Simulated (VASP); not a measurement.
Write the native input for VASP 6.6.1 that does the following.

```yaml
Task: single point
Functional: r2SCAN
Potentials_or_basis: VASP PAW PBE potentials, release 64 (Ge_d)
Cutoff: 520 eV
k_mesh: 12 × 12 × 6
Occupations: gaussian, width 0.03 eV
Spin: no spin polarisation
Dipole_correction: no
Further_INCAR_settings: ALGO = Normal; EDIFF = 1e-06; NBANDS = 36
```

The system is Ge.

```
Ge
1.0
     4.21808    0.00000    0.00000
    -2.10904    3.65296    0.00000
     0.00000    0.00000    5.92473
Ge
4
Direct
  0.66667 0.33333 0.06298
  0.33333 0.66667 0.56298
  0.66667 0.33333 0.43702
  0.33333 0.66667 0.93702
```

This isn't the form of Ge at room conditions, which is diamond.

This cell differs from its parent crystal: ratio of the length along z to the lengths across it x 0.85, volume and fractional coordinates fixed.

The input as run:

POSCAR

```
Ge
1.0
    4.2180752455      0.0000000000      0.0000000000
   -2.1090376228      3.6529603176      0.0000000000
    0.0000000000      0.0000000000      5.9247255602
Ge
4
Direct
    0.6666666667      0.3333333333      0.0629814343
    0.3333333333      0.6666666667      0.5629814343
    0.6666666667      0.3333333333      0.4370185657
    0.3333333333      0.6666666667      0.9370185657
```

INCAR.step1

```
PREC = Accurate ; ENCUT = 520
ISMEAR = 0 ; SIGMA = 0.03
LREAL = F ; LASPH = T
NELM = 100 ; NBANDS = 36
GGA = PE ; ALGO = Normal
EDIFF = 1E-4 ; LWAVE = T
LCHARG = F
```

INCAR.step2

```
PREC = Accurate ; ENCUT = 520
EDIFF = 1E-6 ; ISMEAR = 0
SIGMA = 0.03 ; LREAL = F
LASPH = T ; NELM = 100
ALGO = Normal ; ISIF = 2
LWAVE = F ; LCHARG = F
METAGGA = R2SCAN ; LMIXTAU = T
NBANDS = 36 ; ISTART = 1
```

KPOINTS

```
regular mesh
0
Gamma
  12 12 6
```

Potentials or basis: VASP PAW PBE potentials, release 64 (Ge_d).

Command:

```sh
$ cat potpaw_PBE.64/Ge_d/POTCAR > POTCAR
$ cp INCAR.step1 INCAR
$ mpirun -np 1 vasp_std > vasp.out
$ cp INCAR.step2 INCAR
$ mpirun -np 1 vasp_std > vasp.out
```

It gave:

```yaml
Pressure: 4.2 GPa
Largest_force: 2.551 eV/Å
Band_gap_on_the_k_mesh: zero (bands 28 and 29 overlap by 0.82 eV)
```

Caveat: the stress differs along the axes, from -8 to 29 GPa; the PAW data sets were made with another functional, which shifts forces and pressure a little.

Wall time 11 min on 1 thread of AMD EPYC 9R45 96-Core Processor (Zen 5), with other jobs on the host, peak memory 0.3 GiB.
